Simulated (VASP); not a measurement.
# LaB6 (R-3m) in VASP: single point with PBE

Aim: the single point of LaB6 with PBE.

All numbers are computed with VASP 6.6.1; they aren't measurements. Logs are shortened: lines on timing, memory, paths and dates and some standing lists are left out, and cuts for length are marked.

## (1) The cell of the first run

It takes space group R-3m (No. 166, trigonal). The conventional cell has a = 5.685 Å, b = 5.685 Å, c = 8.576 Å, α = 90.00°, β = 90.00°, γ = 120.00°. Within 3.6 Å of La (site symmetry -3m) lie 26 B at 2.65 to 3.58 Å. Within 2.2 Å of B (site symmetry 3m) lie 4 B at 1.64 to 1.65 Å. B (site symmetry 2/m) has 4 B at 1.65 to 2.18 Å within 2.2 Å. B (site symmetry -3m) has 8 B at 1.64 to 2.18 Å within 2.2 Å.

The cell was generated, and may not be a known phase.

## (2) Single point, PBE

Contents of INCAR:

```
  PREC = Accurate
  ENCUT = 500
  EDIFF = 1E-6
  ISMEAR = 0
  SIGMA = 0.2
  LREAL = False
  LASPH = True
  NELM = 200
  ALGO = Normal
  ISIF = 2
  LWAVE = False
  LCHARG = False
  GGA = PE
  NBANDS = 24
  GGA_COMPAT = False
  LMAXMIX = 6
```

Contents of KPOINTS:

```
Automatic mesh
0
Gamma
  4 4 4
```

Contents of POSCAR:

```
LaB6
1.0
    2.8424568645      1.6410932359      2.8585358001
   -2.8424568645      1.6410932359      2.8585358001
    0.0000000000     -3.2821864717      2.8585358001
La B
1 6
Direct
    0.5000000000      0.5000000000      0.5000000000
    0.1912527510      0.1912527510      0.1912527510
    0.8087472490      0.8087472490      0.8087472490
    0.0000000000      0.0000000000      0.5000000000
    0.5000000000      0.0000000000      0.0000000000
    0.0000000000      0.5000000000      0.0000000000
    0.0000000000      0.0000000000      0.0000000000
```

Potentials or basis: VASP PAW PBE potentials, release 64 (La, B).

Started as:

```sh
> cat potpaw_PBE.64/La/POTCAR potpaw_PBE.64/B/POTCAR > POTCAR
> mpirun -np 1 vasp_std > vasp.out
```

OUTCAR:

```text
PREC = Accurate
   ENCUT = 500
   EDIFF = 1E-6
   ISMEAR = 0
   LREAL = False
   LASPH = True
   NELM = 200
   ISIF = 2
   GGA = PE

 ion  position               nearest neighbor table
   1  0.500  0.500  0.500-   2 2.65   3 2.65   5 2.84   6 2.84   5 2.84   6 2.84   4 2.84   4 2.84

   2  0.191  0.191  0.191-   7 1.64   4 1.65   6 1.65   5 1.65   1 2.65
   3  0.809  0.809  0.809-   7 1.64   4 1.65   6 1.65   5 1.65   1 2.65
   4  0.000  0.000  0.500-   2 1.65   3 1.65   1 2.84   1 2.84
   5  0.500  0.000  0.000-   2 1.65   3 1.65   1 2.84   1 2.84
   6  0.000  0.500  0.000-   2 1.65   3 1.65   1 2.84   1 2.84
   7  0.000  0.000  0.000-   2 1.64   3 1.64

  LATTYP: Found a trigonal (rhomboedric) cell.
 ALAT       =     4.3524676858
 COS(alpha) =     0.1470046761

  Lattice vectors:

 A1 = (   2.8424568645,   1.6410932359,   2.8585358001)
 A2 = (  -2.8424568645,   1.6410932359,   2.8585358001)
 A3 = (   0.0000000000,  -3.2821864717,   2.8585358001)

Analysis of symmetry for initial positions (statically):
=====================================================================
 Subroutine PRICEL returns:
 Original cell was already a primitive cell.

 Routine SETGRP: Setting up the symmetry group for a
 trigonal (rhombohedral) supercell.

 Subroutine GETGRP returns: Found 12 space group operations
 (whereof 12 operations were pure point group operations)
 out of a pool of 12 trial point group operations.

The static configuration has the point symmetry D_3d.

Analysis of symmetry for dynamics (positions and initial velocities):
=====================================================================
 Subroutine PRICEL returns:
 Original cell was already a primitive cell.

 Routine SETGRP: Setting up the symmetry group for a
 trigonal (rhombohedral) supercell.

 Subroutine GETGRP returns: Found 12 space group operations
 (whereof 12 operations were pure point group operations)
 out of a pool of 12 trial point group operations.

The dynamic configuration has the point symmetry D_3d.

 Subroutine INISYM returns: Found 12 space group operations
 (whereof 12 operations are pure point group operations),
 and found     1 'primitive' translations

----------------------------------------------------------------------------------------

[... 91 lines left out ...]
   LREAL  =      F    real-space projection
   EDIFFG = 0.1E-04   stopping-criterion for IOM
   NSW    =      0    number of steps for IOM
   IBRION =     -1    ionic relax: 0-MD 1-quasi-New 2-CG
   NFREE  =      0    steps in history (QN), initial steepest desc. (CG)
   ISIF   =      2    stress and relaxation
   ISYM   =      2    0-nonsym 1-usesym 2-fastsym
   POTIM  = 0.5000    time-step for ionic-motion
   TEBEG  =    0.0;   TEEND  =   0.0 temperature during run
   PSTRESS=    0.0 pullay stress
   NELECT =      29.0000    total number of electrons
   NUPDOWN=      -1.0000    fix difference up-down
   EMIN   =  10.00;   EMAX   =-10.00  energy-range for DOS
   EFERMI =   0.00;   METHOD = LEGACY
   ISMEAR =     0;   SIGMA  =   0.20  broadening in eV -4-tet -1-fermi 0-gaus
   EFERMI_NEDOS =   21; number of points for ismear=-14 and -15
   IALGO  =     38    algorithm
   IMIX   =      4    mixing-type and parameters
     AMIX     =   0.40;   BMIX     =  1.00
     AMIX_MAG =   1.60;   BMIX_MAG =  1.00
  volume/ion in A,a.u.               =      11.43        77.13
  Fermi-wavevector in a.u.,A,eV,Ry     =   1.167258  2.205798 18.537816  1.362491
  Thomas-Fermi vector in A             =   2.303760
   LORBIT       =      0    0 simple, 1 ext, 2 COOP (PROOUT), +10 PAW based schemes
   GGA     = PE    functional components
   LHFCALC =     F    Hartree Fock is set to
   AEXX    =    0.0000 exact exchange contribution
   IVDW    =     0    specifies the selected vdW correction
   LEPSILON=     F    determine dielectric tensor
   LRPA    =     F    only Hartree local field effects (RPA)
 non-spin polarized calculation
 Gauss-broadening in eV      SIGMA  =   0.20
  energy-cutoff  :      500.00
  volume of cell :       80.01
 maximum number of plane-waves:      2051
   NGX = 15   NGY = 15   NGZ = 15

 number of electron      28.9999998 magnetization

 Free energy of the ion-electron system (eV)
  ---------------------------------------------------
  ext. energy  EPLUGINS =         0.00000000
  ---------------------------------------------------
  free energy    TOTEN  =       -42.38923901 eV

  energy without entropy =      -42.32482993  energy(sigma->0) =      -42.35703447

 E-fermi :   7.1128     XC(G=0): -10.8410

 val. band max:        7.1094990650   @ k =   0.5000   0.5000   0.0000
 cond. band min:       7.3508554487   @ k =   0.5000   0.2500  -0.0000
 fundamental gap:      0.2413563837
 Fermi energy:         7.1128355247

 k-point     1 :       0.0000    0.0000    0.0000
  band No.  band energies     occupation
      1     -25.2951      2.00000
      2      -9.1382      2.00000
      3      -9.1382      2.00000
      4      -9.1321      2.00000
      5      -6.2699      2.00000
      6      -2.7129      2.00000
[... 340 lines left out ...]
     23      10.1859      0.00000
     24      10.5495      0.00000

------------------------ aborting loop because EDIFF is reached ----------------------------------------

  FORCE on cell =-STRESS in cart. coord.  units (eV):
  Direction    XX          YY          ZZ          XY          YZ          ZX
  --------------------------------------------------------------------------------------
  -------------------------------------------------------------------------------------
  Total        0.1147878      0.1147878      0.0390837     -0.0000000      0.0000000      0.0000000
  in kB        2.2987100      2.2987100      0.7826805     -0.0000000      0.0000000      0.0000000
  external PRESSURE =       1.7933669 kB  Pullay stress =       0.0000000 kB

 VOLUME and BASIS-vectors are now :
 -----------------------------------------------------------------------------
  energy-cutoff  :      500.00
  volume of cell :       80.01
      direct lattice vectors                 reciprocal lattice vectors
     2.842456864  1.641093236  2.858535800     0.175904165  0.101558317  0.116609816
    -2.842456864  1.641093236  2.858535800    -0.175904165  0.101558317  0.116609816
     0.000000000 -3.282186472  2.858535800     0.000000000 -0.203116634  0.116609816

 POSITION                                       TOTAL-FORCE (eV/Angst)
 -----------------------------------------------------------------------------------
      0.00000      0.00000      4.28780         0.000000     -0.000000      0.000000
      0.00000      0.00000      1.64011        -0.000000     -0.000000     -0.030598
      0.00000      0.00000      6.93550        -0.000000      0.000000      0.030598
      0.00000     -1.64109      1.42927        -0.000000     -0.000000      0.000000
      1.42123      0.82055      1.42927        -0.000000     -0.000000      0.000000
     -1.42123      0.82055      1.42927        -0.000000     -0.000000      0.000000
      0.00000      0.00000      0.00000        -0.000000     -0.000000      0.000000
 -----------------------------------------------------------------------------------
    total drift:                                0.000000      0.000000      0.000000

  FREE ENERGIE OF THE ION-ELECTRON SYSTEM (eV)
  ---------------------------------------------------
  free  energy   TOTEN  =       -42.3892390109 eV

  energy  without entropy=      -42.3248299335  energy(sigma->0) =      -42.35703447
```

It took 24 s on 1 thread of Intel Xeon (Emerald Rapids), shared host; peak memory 0.19 GiB.

What came out:

```yaml
Free_energy: -42.3892 eV
Pressure: 0.2 GPa
Largest_force: 0.031 eV/Å
Band_gap_on_the_k_mesh: zero (an odd number of electrons rules out a gap without spin polarisation)
```

Forces in eV/Å, atoms in the order of the input:
```
La   0.000  0.000  0.000
B    0.000  0.000 -0.031
B    0.000  0.000  0.031
B    0.000  0.000  0.000
B    0.000  0.000  0.000
B    0.000  0.000  0.000
B    0.000  0.000  0.000
```

Caveat: the k points lie up to 0.37 Å⁻¹ apart, too coarse for converged energies and pressures of a metal; spin-orbit coupling is left out, which moves the levels of the heavy elements; an odd number of electrons without spin polarisation forces a metal; a magnetic or distorted state may lie lower.

The gap in the log of VASP goes by the Fermi energy; the results here count the filled bands.